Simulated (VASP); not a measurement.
# H2CF4 in VASP: further runs

The runs below take H2CF4 through single point, with PBE+D3(BJ).

All numbers are computed with VASP 6.6.1; they aren't measurements. Logs are shortened: lines on timing, memory, paths and dates and some standing lists are left out, and cuts for length are marked.

**1. The cell of the first run**

The cell holds an amorphous packing of atoms, 21 atoms: a = 6.887 Å, b = 6.887 Å, c = 6.887 Å, α = 90.00°, β = 90.00°, γ = 90.00°.

**2. Single point, PBE+D3(BJ)**

File INCAR:

```
PREC = Accurate
ENCUT = 520
EDIFF = 1E-6
ISMEAR = -1
SIGMA = 0.05
LREAL = Auto
LASPH = True
NELM = 100
ALGO = Normal
ISIF = 2
LWAVE = False
LCHARG = False
GGA = PE
IVDW = 12
NBANDS = 67
```

File KPOINTS:

```
Automatic mesh
0
Gamma
  1 1 1
```

File POSCAR:

```
H2CF4
1.0
    6.8873110000      0.0000000000      0.0000000000
    0.0000000000      6.8873110000      0.0000000000
    0.0000000000      0.0000000000      6.8873110000
H C F
6 3 12
Direct
    0.3218150165      0.3651771744      0.5577389340
    0.2770559928      0.4643665663      0.5572256596
    0.8925018613      0.2909853676      0.1240278079
    0.9093682546      0.3355128243      0.0260986286
    0.7742649474      0.3663292984      0.6372976048
    0.7553665418      0.4701201110      0.6107294646
    0.0885774451      0.9182947230      0.4606152608
    0.6308935702      0.8927443617     -0.0469603627
    0.3744513543      0.4083889134      0.1175717895
    0.2750769369      0.9273337042      0.5141775882
   -0.0027523999      1.0801207360      0.5166946567
    0.0770401165      0.9011618623      0.2680720531
    0.0049773035      0.7645663018      0.5445696881
    0.6560963185      0.9411523457      0.1392147714
    0.4463873548      0.8394752191     -0.0749876213
    0.6714728918      1.0450395999     -0.1600929481
    0.7488085927      0.7456442522     -0.0919081531
    0.5379932193      0.4715881066      0.2006016420
    0.2298438120      0.5302332981      0.1590315277
    0.3982432560      0.3987687692     -0.0746370296
    0.3321168141      0.2315962648      0.1855567379
```

Potentials or basis: VASP PAW PBE potentials, release 64 (H, C, F).

Command:

```
> cat potpaw_PBE.64/H/POTCAR potpaw_PBE.64/C/POTCAR potpaw_PBE.64/F/POTCAR > POTCAR
> mpirun -np 1 vasp_gam > vasp.out
```

OUTCAR:

```text
PREC = Accurate
   ENCUT = 520
   EDIFF = 1E-6
   ISMEAR = -1
   LREAL = Auto
   LASPH = True
   NELM = 100
   ISIF = 2
   GGA = PE
   IVDW = 12
 IVDW          = 12

 ion  position               nearest neighbor table
   1  0.322  0.365  0.558-   2 0.75
   2  0.277  0.464  0.557-   1 0.75
   3  0.893  0.291  0.124-   4 0.75
   4  0.909  0.336  0.026-   3 0.75
   5  0.774  0.366  0.637-   6 0.75
   6  0.755  0.470  0.611-   5 0.75
   7  0.089  0.918  0.461-  12 1.33  13 1.34  11 1.34  10 1.34
   8  0.631  0.893  0.953-  17 1.33  16 1.34  14 1.34  15 1.34
   9  0.374  0.408  0.118-  19 1.33  20 1.34  18 1.34  21 1.34
  10  0.275  0.927  0.514-   7 1.34
  11  0.997  0.080  0.517-   7 1.34
  12  0.077  0.901  0.268-   7 1.33
  13  0.005  0.765  0.545-   7 1.34
  14  0.656  0.941  0.139-   8 1.34
  15  0.446  0.839  0.925-   8 1.34
  16  0.671  0.045  0.840-   8 1.34
  17  0.749  0.746  0.908-   8 1.33
  18  0.538  0.472  0.201-   9 1.34
  19  0.230  0.530  0.159-   9 1.33
  20  0.398  0.399  0.925-   9 1.34
  21  0.332  0.232  0.186-   9 1.34

  LATTYP: Found a simple cubic cell.
 ALAT       =     6.8873110000

  Lattice vectors:

 A1 = (   6.8873110000,   0.0000000000,   0.0000000000)
 A2 = (   0.0000000000,   6.8873110000,   0.0000000000)
 A3 = (   0.0000000000,   0.0000000000,   6.8873110000)

Analysis of symmetry for initial positions (statically):
=====================================================================
 Subroutine PRICEL returns:
 Original cell was already a primitive cell.

 Routine SETGRP: Setting up the symmetry group for a
 simple cubic supercell.

 Subroutine GETGRP returns: Found  1 space group operations
 (whereof  1 operations were pure point group operations)
 out of a pool of 48 trial point group operations.

The static configuration has the point symmetry C_1 .

Analysis of symmetry for dynamics (positions and initial velocities):
=====================================================================
 Subroutine PRICEL returns:
 Original cell was already a primitive cell.

 Routine SETGRP: Setting up the symmetry group for a
 simple cubic supercell.

 Subroutine GETGRP returns: Found  1 space group operations
 (whereof  1 operations were pure point group operations)
 out of a pool of 48 trial point group operations.

The dynamic configuration has the point symmetry C_1 .

 Subroutine INISYM returns: Found  1 space group operations
 (whereof  1 operations are pure point group operations),
 and found     1 'primitive' translations

----------------------------------------------------------------------------------------

                                     Primitive cell

  volume of cell :     326.7000

  direct lattice vectors                    reciprocal lattice vectors
     6.887311000  0.000000000  0.000000000     0.145194547  0.000000000  0.000000000
     0.000000000  6.887311000  0.000000000     0.000000000  0.145194547  0.000000000
     0.000000000  0.000000000  6.887311000     0.000000000  0.000000000  0.145194547

  length of vectors
     6.887311000  6.887311000  6.887311000     0.145194547  0.145194547  0.145194547

  position of ions in fractional coordinates (direct lattice)
     0.321815016  0.365177174  0.557738934
     0.277055993  0.464366566  0.557225660
     0.892501861  0.290985368  0.124027808
     0.909368255  0.335512824  0.026098629
     0.774264947  0.366329298  0.637297605
     0.755366542  0.470120111  0.610729465
     0.088577445  0.918294723  0.460615261
     0.630893570  0.892744362  0.953039637
     0.374451354  0.408388913  0.117571789
     0.275076937  0.927333704  0.514177588
     0.997247600  0.080120736  0.516694657
     0.077040117  0.901161862  0.268072053
     0.004977303  0.764566302  0.544569688
     0.656096318  0.941152346  0.139214771
     0.446387355  0.839475219  0.925012379
     0.671472892  0.045039600  0.839907052
     0.748808593  0.745644252  0.908091847
     0.537993219  0.471588107  0.200601642
     0.229843812  0.530233298  0.159031528
     0.398243256  0.398768769  0.925362970
     0.332116814  0.231596265  0.185556738

  ion indices of the primitive-cell ions
   primitive index   ion index
                 1           1
                 2           2
                 3           3
                 4           4
                 5           5
                 6           6
                 7           7
                 8           8
                 9           9
                10          10
                11          11
                12          12
                13          13
                14          14
                15          15
                16          16
                17          17
                18          18
                19          19
                20          20
                21          21

----------------------------------------------------------------------------------------

 KPOINTS: Automatic mesh

Automatic generation of k-mesh.
 Grid dimensions read from file:
 generate k-points for:    1    1    1

 Generating k-lattice:

  Cartesian coordinates                     Fractional coordinates (reciprocal lattice)
     0.145194547  0.000000000  0.000000000     1.000000000  0.000000000  0.000000000
     0.000000000  0.145194547  0.000000000     0.000000000  1.000000000  0.000000000
     0.000000000  0.000000000  0.145194547     0.000000000  0.000000000  1.000000000

  Length of vectors
     0.145194547  0.145194547  0.145194547

  Shift w.r.t. Gamma in fractional coordinates (k-lattice)
     0.000000000  0.000000000  0.000000000

 Subroutine IBZKPT returns following result:
 ===========================================

 Found      1 irreducible k-points:

 Following reciprocal coordinates:
            Coordinates               Weight
  0.000000  0.000000  0.000000      1.000000
   k-points           NKPTS =      1   k-points in BZ     NKDIM =      1   number of bands    NBANDS=     67
   number of dos      NEDOS =    301   number of ions     NIONS =     21
   total plane-waves  NPLWV = 157464
   dimension x,y,z NGX =    54 NGY =   54 NGZ =   54
   dimension x,y,z NGXF=   108 NGYF=  108 NGZF=  108
   ions per type =               6   3  12
   NGX,Y,Z   is equivalent  to a cutoff of  13.03, 13.03, 13.03 a.u.
   NGXF,Y,Z  is equivalent  to a cutoff of  26.07, 26.07, 26.07 a.u.
 SYSTEM =  unknown system
   PREC   = accura    normal or accurate (medium, high low for compatibility)
   ISTART =      0    job   : 0-new  1-cont  2-samecut
   ICHARG =      2    charge: 1-file 2-atom 10-const
   ISPIN  =      1    spin polarized calculation?
   LNONCOLLINEAR =      F non collinear calculations
   LSORBIT =      F    spin-orbit coupling
   LASPH  =      T    aspherical Exc in radial PAW
   ENCUT  =  520.0 eV  38.22 Ry    6.18 a.u.  12.81 12.81 12.81*2*pi/ulx,y,z
   NELM   =    100;   NELMIN=  2; NELMDL= -5     # of ELM steps
   EDIFF  = 0.1E-05   stopping-criterion for ELM
   LREAL  =      T    real-space projection
   EDIFFG = 0.1E-04   stopping-criterion for IOM
   NSW    =      0    number of steps for IOM
   IBRION =     -1    ionic relax: 0-MD 1-quasi-New 2-CG
   NFREE  =      0    steps in history (QN), initial steepest desc. (CG)
   ISIF   =      2    stress and relaxation
   ISYM   =      2    0-nonsym 1-usesym 2-fastsym
   POTIM  = 0.5000    time-step for ionic-motion
   TEBEG  =    0.0;   TEEND  =   0.0 temperature during run
   PSTRESS=    0.0 pullay stress
   NELECT =     102.0000    total number of electrons
   NUPDOWN=      -1.0000    fix difference up-down
   EMIN   =  10.00;   EMAX   =-10.00  energy-range for DOS
   EFERMI =   0.00;   METHOD = LEGACY
   ISMEAR =    -1;   SIGMA  =   0.05  broadening in eV -4-tet -1-fermi 0-gaus
   EFERMI_NEDOS =   21; number of points for ismear=-14 and -15
   IALGO  =     38    algorithm
   IMIX   =      4    mixing-type and parameters
     AMIX     =   0.40;   BMIX     =  1.00
     AMIX_MAG =   1.60;   BMIX_MAG =  1.00
  volume/ion in A,a.u.               =      15.56       104.98
  Fermi-wavevector in a.u.,A,eV,Ry     =   1.110602  2.098734 16.781932  1.233437
  Thomas-Fermi vector in A             =   2.247156
   LORBIT       =      0    0 simple, 1 ext, 2 COOP (PROOUT), +10 PAW based schemes
   GGA     = PE    functional components
   LHFCALC =     F    Hartree Fock is set to
   AEXX    =    0.0000 exact exchange contribution
   IVDW    =    12    specifies the selected vdW correction
   LEPSILON=     F    determine dielectric tensor
   LRPA    =     F    only Hartree local field effects (RPA)
 non-spin polarized calculation
  energy-cutoff  :      520.00
  volume of cell :      326.70
 maximum number of plane-waves:      4367
 NGX is ok and might be reduce to    50
   NGX = 25   NGY = 25   NGZ = 25

 number of electron     102.0000033 magnetization

 Free energy of the ion-electron system (eV)
  ---------------------------------------------------
  ext. energy  EPLUGINS =         0.00000000
  ---------------------------------------------------
  free energy    TOTEN  =       -97.07591062 eV

  energy without entropy =      -97.07591062  energy(sigma->0) =      -97.07591062

 E-fermi :  -5.1414     XC(G=0):  -6.5576

 val. band max:       -6.3866507827   @ k =   0.0000   0.0000   0.0000
 cond. band min:       2.8845898460   @ k =   0.0000   0.0000   0.0000
 fundamental gap:      9.2712406288
 Fermi energy:        -5.1414026379

 k-point     1 :       0.0000    0.0000    0.0000
  band No.  band energies     occupation
      1     -31.2435      2.00000
      2     -31.2128      2.00000
      3     -31.1866      2.00000
      4     -28.3074      2.00000
      5     -28.2966      2.00000
      6     -28.2928      2.00000
      7     -28.2861      2.00000
      8     -28.2728      2.00000
      9     -28.2692      2.00000
     10     -28.2570      2.00000
     11     -28.2430      2.00000
     12     -28.2313      2.00000
     13     -14.7788      2.00000
     14     -14.6465      2.00000
     15     -14.6395      2.00000
     16     -12.3947      2.00000
     17     -12.3726      2.00000
     18     -12.3638      2.00000
     19     -12.3383      2.00000
     20     -12.2890      2.00000
     21     -12.2730      2.00000
     22     -12.2560      2.00000
     23     -12.2482      2.00000
     24     -12.1841      2.00000
     25      -8.8385      2.00000
     26      -8.7229      2.00000
     27      -8.6564      2.00000
     28      -8.5953      2.00000
     29      -8.5926      2.00000
     30      -8.4873      2.00000
     31      -8.3967      2.00000
     32      -8.2565      2.00000
     33      -8.2486      2.00000
     34      -8.1726      2.00000
     35      -8.1063      2.00000
     36      -8.0570      2.00000
     37      -8.0008      2.00000
     38      -7.8941      2.00000
     39      -7.8107      2.00000
     40      -6.9803      2.00000
     41      -6.9603      2.00000
     42      -6.9306      2.00000
     43      -6.9035      2.00000
     44      -6.8843      2.00000
     45      -6.8682      2.00000
     46      -6.8472      2.00000
     47      -6.8146      2.00000
     48      -6.7955      2.00000
     49      -6.7483      2.00000
     50      -6.5863      2.00000
     51      -6.3867      2.00000
     52       2.8846      0.00000
     53       3.7672      0.00000
     54       4.0137      0.00000
     55       4.5109      0.00000
     56       5.3176      0.00000
     57       5.3880      0.00000
     58       5.5903      0.00000
     59       5.8343      0.00000
     60       5.8686      0.00000
     61       6.0369      0.00000
     62       6.2113      0.00000
     63       6.2931      0.00000
 [bands above 63 left out]

------------------------ aborting loop because EDIFF is reached ----------------------------------------

 Edisp (eV)   -0.57032

 E8    (eV) :    -0.1245

  FORCE on cell =-STRESS in cart. coord.  units (eV):
  Direction    XX          YY          ZZ          XY          YZ          ZX
  --------------------------------------------------------------------------------------
  -------------------------------------------------------------------------------------
  Total       2.23131     2.44735     2.21891     0.12131     0.00786    -0.16430
  in kB      10.94264    12.00211    10.88183     0.59492     0.03857    -0.80577
  external pressure =       11.28 kB  Pullay stress =        0.00 kB

 VOLUME and BASIS-vectors are now :
 -----------------------------------------------------------------------------
  energy-cutoff  :      520.00
  volume of cell :      326.70
      direct lattice vectors                 reciprocal lattice vectors
     6.887311000  0.000000000  0.000000000     0.145194547  0.000000000  0.000000000
     0.000000000  6.887311000  0.000000000     0.000000000  0.145194547  0.000000000
     0.000000000  0.000000000  6.887311000     0.000000000  0.000000000  0.145194547

 POSITION                                       TOTAL-FORCE (eV/Angst)
 -----------------------------------------------------------------------------------
      2.21644      2.51509      3.84132        -0.004567      0.001193      0.005876
      1.90817      3.19824      3.83779        -0.009173      0.003346      0.003954
      6.14694      2.00411      0.85422         0.008151      0.005954     -0.014349
      6.26310      2.31078      0.17975        -0.009552     -0.004281      0.010711
      5.33260      2.52302      4.38927        -0.010596      0.012121     -0.011777
      5.20244      3.23786      4.20628        -0.003147     -0.011679     -0.001854
      0.61006      6.32458      3.17240         0.013747      0.015553     -0.007592
      4.34516      6.14861      6.56388        -0.009865      0.002304      0.010919
      2.57896      2.81270      0.80975         0.012720     -0.020800      0.026636
      1.89454      6.38684      3.54130         0.411559      0.015399      0.114098
      6.86835      0.55182      3.55864        -0.194650      0.356278      0.137498
      0.53060      6.20658      1.84630        -0.023371     -0.041394     -0.438157
      0.03428      5.26581      3.75062        -0.190163     -0.350374      0.198661
      4.51874      6.48201      0.95882         0.059985      0.109325      0.415514
      3.07441      5.78173      6.37085        -0.408488     -0.116616     -0.070893
      4.62464      0.31020      5.78470         0.088358      0.339759     -0.257872
      5.15728      5.13548      6.25431         0.275231     -0.339619     -0.109084
      3.70533      3.24797      1.38161         0.361957      0.146428      0.186580
      1.58301      3.65188      1.09530        -0.336412      0.294894      0.089031
      2.74283      2.74644      6.37326         0.053949     -0.019743     -0.434957
      2.28739      1.59508      1.27799        -0.085671     -0.398049      0.147057
 -----------------------------------------------------------------------------------
    total drift:                               -0.007765      0.006884      0.005945

  FREE ENERGIE OF THE ION-ELECTRON SYSTEM (eV)
  ---------------------------------------------------
  free  energy   TOTEN  =       -97.6462278535 eV

  energy  without entropy=      -97.6462278535  energy(sigma->0) =      -97.64622785
```

Wall time 40 s (1 thread of Intel Xeon Platinum 8488C (Sapphire Rapids), shared host); peak memory 0.37 GiB.

Results:

```yaml
Free_energy: -97.6462 eV
Pressure: 1.1 GPa
Largest_force: 0.456 eV/Å
Band_gap_on_the_k_mesh: 9.27 eV
Dispersion_energy_per_atom: -0.027 eV
```

Forces in eV/Å, atoms in the order of the input:
```
H   -0.005  0.001  0.006
H   -0.009  0.003  0.004
H    0.008  0.006 -0.014
H   -0.010 -0.004  0.011
H   -0.011  0.012 -0.012
H   -0.003 -0.012 -0.002
C    0.014  0.016 -0.008
C   -0.010  0.002  0.011
C    0.013 -0.021  0.027
F    0.412  0.015  0.114
F   -0.195  0.356  0.137
F   -0.023 -0.041 -0.438
F   -0.190 -0.350  0.199
F    0.060  0.109  0.416
F   -0.408 -0.117 -0.071
F    0.088  0.340 -0.258
F    0.275 -0.340 -0.109
F    0.362  0.146  0.187
F   -0.336  0.295  0.089
F    0.054 -0.020 -0.435
F   -0.086 -0.398  0.147
```

Caveat: the k points lie up to 0.91 Å⁻¹ apart.

(Continued in part 2 of 2.)
